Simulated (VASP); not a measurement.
# Ge (Fd-3m) in VASP: settings compared

Ge is run at these levels: HSE06, PBE-based screened hybrid with 25 % exact exchange; tasks: single point, relaxation of cell and atoms.

All numbers are computed with VASP 6.6.1; they aren't measurements. Logs are shortened: lines on timing, memory, paths and dates and some standing lists are left out, and cuts for length are marked.

## Step 1: The cell of the first run

The structure is cubic, space group Fd-3m (No. 227). Conventional cell: a = 5.542 Å, b = 5.542 Å, c = 5.542 Å, α = 90.00°, β = 90.00°, γ = 90.00°. Ge (site symmetry -43m) has 4 Ge at 2.40 Å within 3.2 Å.

## Step 2: Single point, HSE06

The input, POSCAR:

```
Ge
1.0
    0.0000000000      2.7711609388      2.7711609388
    2.7711609388      0.0000000000      2.7711609388
    2.7711609388      2.7711609388      0.0000000000
Ge
2
Direct
    0.7500000000      0.7500000000      0.7500000000
    0.5000000000      0.5000000000      0.5000000000
```

The input, INCAR.step1:

```
SYSTEM = Ge
PREC     = Accurate       ! precision mode
ENCUT    = 520            ! plane-wave cutoff, eV
EDIFF    = 1E-5           ! SCF threshold, eV
ISMEAR   = -1             ! smearing method
SIGMA    = 0.05           ! smearing width, eV
LREAL    = .FALSE.        ! projectors in reciprocal space
LASPH    = .TRUE.         ! aspherical terms in the spheres
NELM     = 80             ! most SCF steps
ALGO     = Normal         ! electronic algorithm
ISIF     = 2              ! what is computed and relaxed
LWAVE    = .TRUE.         ! write WAVECAR
NBANDS   = 21             ! bands
GGA      = PE             ! functional
```

The input, INCAR.step2:

```
SYSTEM = Ge
PREC     = Accurate       ! precision mode
ENCUT    = 520            ! plane-wave cutoff, eV
EDIFF    = 1E-7           ! SCF threshold, eV
ISMEAR   = -1             ! smearing method
SIGMA    = 0.05           ! smearing width, eV
LREAL    = .FALSE.        ! projectors in reciprocal space
LASPH    = .TRUE.         ! aspherical terms in the spheres
NELM     = 80             ! most SCF steps
ALGO     = Normal         ! electronic algorithm
ISIF     = 2              ! what is computed and relaxed
LWAVE    = .FALSE.        ! write WAVECAR
LCHARG   = .TRUE.         ! write CHGCAR
GGA      = PE             ! functional
LHFCALC  = .TRUE.         ! exact exchange
HFSCREEN = 0.2079         ! screening, 1/A
PRECFOCK = Normal       
LELF     = .TRUE.         ! ELF
LVHAR    = .TRUE.       
NBANDS   = 21             ! bands
ISTART   = 1
```

The input, KPOINTS:

```
Automatic mesh
0
G
  4 4 4
  0 0 0
```

Potentials or basis: VASP PAW PBE potentials, release 64 (Ge_d).

On the command line:

```sh
$ cat potpaw_PBE.64/Ge_d/POTCAR > POTCAR
$ cp INCAR.step1 INCAR
$ mpirun -np 1 vasp_std > vasp.out
$ cp INCAR.step2 INCAR
$ mpirun -np 1 vasp_std > vasp.out
```

OUTCAR:

```text
SYSTEM = Ge
   PREC = Accurate
   ENCUT = 520
   EDIFF = 1E-7
   ISMEAR = -1
   LREAL = .FALSE.
   LASPH = .TRUE.
   NELM = 80
   ISIF = 2
   GGA = PE
   LHFCALC = .TRUE.
   HFSCREEN = 0.2079
   PRECFOCK = Normal
   ISTART = 1

 ion  position               nearest neighbor table
   1  0.750  0.750  0.750-   2 2.40   2 2.40   2 2.40   2 2.40
   2  0.500  0.500  0.500-   1 2.40   1 2.40   1 2.40   1 2.40

  LATTYP: Found a face centered cubic cell.
 ALAT       =     5.5423218776

  Lattice vectors:

 A1 = (   0.0000000000,   2.7711609388,   2.7711609388)
 A2 = (   2.7711609388,   0.0000000000,   2.7711609388)
 A3 = (   2.7711609388,   2.7711609388,   0.0000000000)

Analysis of symmetry for initial positions (statically):
=====================================================================
 Subroutine PRICEL returns:
 Original cell was already a primitive cell.

 Routine SETGRP: Setting up the symmetry group for a
 face centered cubic supercell.

 Subroutine GETGRP returns: Found 48 space group operations
 (whereof 24 operations were pure point group operations)
 out of a pool of 48 trial point group operations.

The static configuration has the point symmetry T_d .
 The point group associated with its full space group is O_h .

Analysis of symmetry for dynamics (positions and initial velocities):
=====================================================================
 Subroutine PRICEL returns:
 Original cell was already a primitive cell.

 Routine SETGRP: Setting up the symmetry group for a
 face centered cubic supercell.

 Subroutine GETGRP returns: Found 48 space group operations
 (whereof 24 operations were pure point group operations)
 out of a pool of 48 trial point group operations.

The dynamic configuration has the point symmetry T_d .
 The point group associated with its full space group is O_h .

 Subroutine INISYM returns: Found 48 space group operations
 (whereof 24 operations are pure point group operations),
 and found     1 'primitive' translations

----------------------------------------------------------------------------------------

                                     Primitive cell

  volume of cell :      42.5613

  direct lattice vectors                    reciprocal lattice vectors
     0.000000000  2.771160939  2.771160939    -0.180429795  0.180429795  0.180429795
     2.771160939  0.000000000  2.771160939     0.180429795 -0.180429795  0.180429795
     2.771160939  2.771160939  0.000000000     0.180429795  0.180429795 -0.180429795

  length of vectors
     3.919013383  3.919013383  3.919013383     0.312513572  0.312513572  0.312513572

  position of ions in fractional coordinates (direct lattice)
     0.750000000  0.750000000  0.750000000
     0.500000000  0.500000000  0.500000000

  ion indices of the primitive-cell ions
   primitive index   ion index
                 1           1
                 2           2

----------------------------------------------------------------------------------------

 KPOINTS: Automatic mesh

Automatic generation of k-mesh.
 Grid dimensions read from file:
 generate k-points for:    4    4    4

 Generating k-lattice:

  Cartesian coordinates                     Fractional coordinates (reciprocal lattice)
    -0.045107449  0.045107449  0.045107449     0.250000000  0.000000000  0.000000000
     0.045107449 -0.045107449  0.045107449     0.000000000  0.250000000  0.000000000
     0.045107449  0.045107449 -0.045107449     0.000000000  0.000000000  0.250000000

  Length of vectors
     0.078128393  0.078128393  0.078128393

  Shift w.r.t. Gamma in fractional coordinates (k-lattice)
     0.000000000  0.000000000  0.000000000

 Subroutine IBZKPT returns following result:
 ===========================================

 Found      8 irreducible k-points:

 Following reciprocal coordinates:
            Coordinates               Weight
  0.000000  0.000000  0.000000      1.000000
  0.250000  0.000000  0.000000      8.000000
  0.500000  0.000000  0.000000      4.000000
  0.250000  0.250000  0.000000      6.000000
  0.500000  0.250000  0.000000     24.000000
 -0.250000  0.250000  0.000000     12.000000
  0.500000  0.500000  0.000000      3.000000
 -0.250000  0.500000  0.250000      6.000000
   k-points           NKPTS =      8   k-points in BZ     NKDIM =     64   number of bands    NBANDS=     21
   number of dos      NEDOS =    301   number of ions     NIONS =      2
   total plane-waves  NPLWV =  27000
   dimension x,y,z NGX =    30 NGY =   30 NGZ =   30
   dimension x,y,z NGXF=    60 NGYF=   60 NGZF=   60
   ions per type =               2
   NGX,Y,Z   is equivalent  to a cutoff of  12.73, 12.73, 12.73 a.u.
   NGXF,Y,Z  is equivalent  to a cutoff of  25.45, 25.45, 25.45 a.u.
 SYSTEM =  Ge
   PREC   = accura    normal or accurate (medium, high low for compatibility)
   ISTART =      1    job   : 0-new  1-cont  2-samecut
   ICHARG =      0    charge: 1-file 2-atom 10-const
   ISPIN  =      1    spin polarized calculation?
   LNONCOLLINEAR =      F non collinear calculations
   LSORBIT =      F    spin-orbit coupling
   LASPH  =      T    aspherical Exc in radial PAW
   ENCUT  =  520.0 eV  38.22 Ry    6.18 a.u.   7.29  7.29  7.29*2*pi/ulx,y,z
   NELM   =     80;   NELMIN=  2; NELMDL=  0     # of ELM steps
   EDIFF  = 0.1E-06   stopping-criterion for ELM
   LREAL  =      F    real-space projection
   EDIFFG = 0.1E-05   stopping-criterion for IOM
   NSW    =      0    number of steps for IOM
   IBRION =     -1    ionic relax: 0-MD 1-quasi-New 2-CG
   NFREE  =      0    steps in history (QN), initial steepest desc. (CG)
   ISIF   =      2    stress and relaxation
   ISYM   =      3    0-nonsym 1-usesym 2-fastsym
   POTIM  = 0.5000    time-step for ionic-motion
   TEBEG  =    0.0;   TEEND  =   0.0 temperature during run
   PSTRESS=    0.0 pullay stress
   NELECT =      28.0000    total number of electrons
   NUPDOWN=      -1.0000    fix difference up-down
   EMIN   =  10.00;   EMAX   =-10.00  energy-range for DOS
   EFERMI =   0.00;   METHOD = LEGACY
   ISMEAR =    -1;   SIGMA  =   0.05  broadening in eV -4-tet -1-fermi 0-gaus
   EFERMI_NEDOS =   21; number of points for ismear=-14 and -15
   IALGO  =     38    algorithm
   IMIX   =      1    mixing-type and parameters
     AMIX     =   0.40;   BMIX     =  1.00
     AMIX_MAG =   1.60;   BMIX_MAG =  1.00
  volume/ion in A,a.u.               =      21.28       143.61
  Fermi-wavevector in a.u.,A,eV,Ry     =   1.423822  2.690634 27.582678  2.027270
  Thomas-Fermi vector in A             =   2.544379
   LORBIT       =      0    0 simple, 1 ext, 2 COOP (PROOUT), +10 PAW based schemes
   GGA     = PE    functional components
   LHFCALC =     T    Hartree Fock is set to
   PRECFOCK=normal    Normal, Fast or Accurate (Low or Medium for compatibility)
   ENCUT4O =  -1.0   cutoff for four orbital integrals eV
   NKREDX  =     1    reduce k-point grid by
   NKREDY  =     1    reduce k-point grid by
   NKREDZ  =     1    reduce k-point grid by
   AEXX    =    0.2500 exact exchange contribution
   HFSCREEN=    0.2079 screening length (either q_TF or 0.3 A-1)
   HFSCREENC=   0.2079 screening length for correlation (either q_TF or 0.3 A-1)
   ENCUTFOCK=  -1.0 apply spherical cutoff to Coloumb kernel
   IVDW    =     0    specifies the selected vdW correction
   LEPSILON=     F    determine dielectric tensor
   LRPA    =     F    only Hartree local field effects (RPA)
 non-spin polarized calculation
  energy-cutoff  :      520.00
  volume of cell :       42.56
 maximum number of plane-waves:      1162
 NGX is ok and might be reduce to    30

 number of electron      27.9999991 magnetization

 Free energy of the ion-electron system (eV)
  ---------------------------------------------------
  ext. energy  EPLUGINS =         0.00000000
  ---------------------------------------------------
  free energy    TOTEN  =       -10.39104238 eV

  energy without entropy =      -10.39104033  energy(sigma->0) =      -10.39104135

 E-fermi :   5.8441     XC(G=0):  -8.4389

 val. band max:        5.2971190756   @ k =   0.0000   0.0000   0.0000
 cond. band min:       6.4121224829   @ k =   0.5000   0.0000   0.0000
 fundamental gap:      1.1150034073
 Fermi energy:         5.8441259050

 k-point     1 :       0.0000    0.0000    0.0000
  band No.  band energies     occupation
      1     -22.6910      2.00000
      2     -22.6910      2.00000
      3     -22.6910      2.00000
      4     -22.6494      2.00000
      5     -22.6494      2.00000
      6     -22.4053      2.00000
[... 13 lines left out ...]
     20      15.8641      0.00000
     21      15.8641      0.00000

 k-point     2 :       0.2500    0.0000    0.0000
  band No.  band energies     occupation
      1     -22.7130      2.00000
      2     -22.7130      2.00000
      3     -22.6816      2.00000
      4     -22.6153      2.00000
      5     -22.6153      2.00000
      6     -22.4308      2.00000
[... 13 lines left out ...]
     20      14.5836      0.00000
     21      14.5836      0.00000

 k-point     3 :       0.5000    0.0000    0.0000
  band No.  band energies     occupation
      1     -22.7203      2.00000
      2     -22.7203      2.00000
      3     -22.6721      2.00000
      4     -22.6001      2.00000
      5     -22.6001      2.00000
      6     -22.4388      2.00000
[... 13 lines left out ...]
     20      17.9902      0.00000
     21      17.9902      0.00000

 k-point     4 :       0.2500    0.2500    0.0000
  band No.  band energies     occupation
      1     -22.7128      2.00000
      2     -22.7128      2.00000
      3     -22.7000      2.00000
      4     -22.6086      2.00000
      5     -22.5666      2.00000
      6     -22.5057      2.00000
[... 13 lines left out ...]
     20      16.8470      0.00000
     21      17.0281      0.00000

 k-point     5 :       0.5000    0.2500    0.0000
  band No.  band energies     occupation
      1     -22.7454      2.00000
      2     -22.7275      2.00000
      3     -22.6489      2.00000
      4     -22.5675      2.00000
      5     -22.5453      2.00000
      6     -22.5237      2.00000
[... 13 lines left out ...]
     20      18.1015      0.00000
     21      18.6815      0.00000

 k-point     6 :      -0.2500    0.2500    0.0000
  band No.  band energies     occupation
      1     -22.7396      2.00000
      2     -22.7310      2.00000
      3     -22.6409      2.00000
      4     -22.5971      2.00000
      5     -22.5636      2.00000
      6     -22.4797      2.00000
[... 13 lines left out ...]
     20      16.2177      0.00000
     21      18.8283      0.00000

 k-point     7 :       0.5000    0.5000    0.0000
  band No.  band energies     occupation
      1     -22.7314      2.00000
      2     -22.7314      2.00000
      3     -22.6329      2.00000
      4     -22.6329      2.00000
      5     -22.5125      2.00000
      6     -22.5125      2.00000
[... 13 lines left out ...]
     20      18.8906      0.00000
     21      19.5598      0.00000

 k-point     8 :      -0.2500    0.5000    0.2500
  band No.  band energies     occupation
      1     -22.7480      2.00000
      2     -22.7480      2.00000
      3     -22.5824      2.00000
      4     -22.5824      2.00000
      5     -22.5225      2.00000
      6     -22.5225      2.00000
[... 13 lines left out ...]
     20      18.0938      0.00000
     21      19.9642      0.00000

------------------------ aborting loop because EDIFF is reached ----------------------------------------

  FORCE on cell =-STRESS in cart. coord.  units (eV):
  Direction    XX          YY          ZZ          XY          YZ          ZX
  --------------------------------------------------------------------------------------
  -------------------------------------------------------------------------------------
  Total        1.8012940      1.8012940      1.8012940     -0.0000000      0.0000000      0.0000000
  in kB       67.8078466     67.8078466     67.8078466     -0.0000000      0.0000000      0.0000000
  external PRESSURE =      67.8078466 kB  Pullay stress =       0.0000000 kB

 VOLUME and BASIS-vectors are now :
 -----------------------------------------------------------------------------
  energy-cutoff  :      520.00
  volume of cell :       42.56
      direct lattice vectors                 reciprocal lattice vectors
     0.000000000  2.771160939  2.771160939    -0.180429795  0.180429795  0.180429795
     2.771160939  0.000000000  2.771160939     0.180429795 -0.180429795  0.180429795
     2.771160939  2.771160939  0.000000000     0.180429795  0.180429795 -0.180429795

 POSITION                                       TOTAL-FORCE (eV/Angst)
 -----------------------------------------------------------------------------------
      4.15674      4.15674      4.15674        -0.000000     -0.000000     -0.000000
      2.77116      2.77116      2.77116         0.000000      0.000000      0.000000
 -----------------------------------------------------------------------------------
    total drift:                                0.000001      0.000000      0.000001

  FREE ENERGIE OF THE ION-ELECTRON SYSTEM (eV)
  ---------------------------------------------------
  free  energy   TOTEN  =       -10.3910423754 eV

  energy  without entropy=      -10.3910403314  energy(sigma->0) =      -10.39104135
```

It took 11 min on 1 thread of Intel Xeon Platinum 8559C (Emerald Rapids), shared host; peak memory 0.27 GiB.

Results:

- Free energy: -10.3910 eV
- Pressure: 6.8 GPa
- Band gap on the k mesh: 1.11 eV (least direct gap 1.62 eV)

Levels at points of the mesh, in eV from the valence-band top:
```
           k point  band 10  band 11  band 12  band 13  band 14  band 15  band 16  band 17  band 18  band 19
(0.00, 0.00, 0.00)   -27.68   -14.53     0.00     0.00     0.00     1.62     3.28     3.28     3.28     7.45
(0.50, 0.00, 0.00)   -27.65   -12.03    -8.60    -1.62    -1.62     1.11     4.51     4.51     7.99    12.10
(0.50, 0.50, 0.00)   -27.64    -9.94    -9.94    -3.59    -3.59     1.23     1.23    11.39    11.39    13.59
```

Caveat: the k points lie up to 0.49 Å⁻¹ apart; the PAW data sets were made with another functional, which shifts forces and pressure a little.

## Step 3: Single point, HSE06

This run uses another cell than the first one, of 21.73 Å³/atom.

The input, POSCAR:

```
Ge
1.0
    0.0000000000      2.7906767997      2.7906767997
    2.7906767997      0.0000000000      2.7906767997
    2.7906767997      2.7906767997      0.0000000000
Ge
2
Direct
    0.7500000000      0.7500000000      0.7500000000
    0.5000000000      0.5000000000      0.5000000000
```

The input, INCAR.step1:

```
SYSTEM = Ge
  ALGO = Normal
  EDIFF = 1E-5
  ENCUT = 520
  GGA = PE
  ISIF = 2
  ISMEAR = -1
  LASPH = .TRUE.
  LREAL = .FALSE.
  LWAVE = .TRUE.
  NBANDS = 21
  NELM = 60
  PREC = Accurate
  SIGMA = 0.05
```

The input, INCAR.step2:

```
SYSTEM = Ge
  ALGO = Normal
  EDIFF = 1E-7
  ENCUT = 520
  GGA = PE
  HFSCREEN = 0.2079
  ISIF = 2
  ISMEAR = -1
  ISTART = 1
  LASPH = .TRUE.
  LCHARG = .TRUE.
  LELF = .TRUE.
  LHFCALC = .TRUE.
  LREAL = .FALSE.
  LVHAR = .TRUE.
  LWAVE = .FALSE.
  NBANDS = 21
  NELM = 60
  PREC = Accurate
  PRECFOCK = Normal
  SIGMA = 0.05
```

The input, KPOINTS:

```
k-points
0
G
  4 4 4
  0 0 0
```

Potentials or basis: VASP PAW PBE potentials, release 64 (Ge_d).

On the command line:

```sh
$ cat potpaw_PBE.64/Ge_d/POTCAR > POTCAR
$ cp INCAR.step1 INCAR
$ mpirun -np 1 vasp_std > vasp.out
$ cp INCAR.step2 INCAR
$ mpirun -np 1 vasp_std > vasp.out
```

Wall time 13 min (1 thread of Intel Xeon Platinum 8559C (Emerald Rapids), shared host); peak memory 0.27 GiB.

It converged, with:

* Free energy: -10.4236 eV
* Pressure: 4.7 GPa
* Band gap on the k mesh: 1.03 eV (least direct gap 1.40 eV)

Levels at points of the mesh, in eV from the valence-band top:
```tsv
k point	band 10	band 11	band 12	band 13	band 14	band 15	band 16	band 17	band 18	band 19
(0.00, 0.00, 0.00)	-27.67	-14.35	0.00	0.00	0.00	1.40	3.27	3.27	3.27	7.39
(0.50, 0.00, 0.00)	-27.64	-11.91	-8.48	-1.59	-1.59	1.03	4.51	4.51	7.99	11.94
(0.50, 0.50, 0.00)	-27.63	-9.84	-9.84	-3.50	-3.50	1.26	1.26	11.20	11.20	13.35
```

Caveat: the k points lie up to 0.49 Å⁻¹ apart; the PAW data sets were made with another functional, which shifts forces and pressure a little. A k mesh can miss the band edges.

(Part 1 of 2 ends here.)
